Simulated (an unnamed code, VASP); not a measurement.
# Al3C in VASP and in the unnamed code

```
Al C
1.0
     5.22887    0.00000    0.00000
    -2.61444    4.52833    0.00000
     0.00000    0.00000    4.57821
Al C
6 2
Direct
  0.32321 0.00000 0.00000
  0.32321 0.32321 0.50000
  0.00000 0.32321 0.00000
  0.67679 0.00000 0.50000
  0.67679 0.67679 0.00000
  0.00000 0.67679 0.50000
  0.33333 0.66667 0.25000
  0.66667 0.33333 0.75000
```

Alike in both runs: functional PBE; k mesh 12 × 12 × 8; occupations gaussian, width 0.1 eV; no spin polarisation.

The unnamed code relaxed the structure, and its values are those at the end. VASP's run is a single point on that final structure, the one shown.

|  | VASP | unnamed code |
| --- | --- | --- |
| version | VASP 6.6.1 | unnamed code |
| potentials or method | VASP PAW PBE potentials, release 64 (Al, C), cutoff 600 eV | scalar-relativistic, plane waves, PAW |
| valence electrons in the cell | 26 | 26 |

VASP gave:

| Item | Value |
| --- | --- |
| gap on the k mesh at the Fermi level (eV) | none |
| pressure (GPa) | -0.1 |

Question: Estimate the unnamed code's values.

Answer: gap on the k mesh at the Fermi level (eV): none; pressure (GPa): 0.0.

A gap of «none» marks a metal or a gap that the smearing closes. The functional is the same, so the differences come from potentials, cutoffs and numerics.

Time and hardware:

|  | VASP | unnamed code |
| --- | --- | --- |
| wall time | not given | 118 s |
| run on | 1 core | 1 thread |
| processor | Intel Xeon 6975P-C (Granite Rapids) | Arm Neoverse V1 |
| launch command | `mpirun -np 1 vasp_std > vasp.out` | `dft run input.yaml --threads 1 --pin off --max-ram 2560MiB --backend cpu --events-out ev --progress --plain --runs-dir out` |

Each run was timed once on a shared host, so it is rough. The unnamed code's time covers its whole relaxation, of 6 steps. The unnamed code was a development build. These times show the scale of the cost.
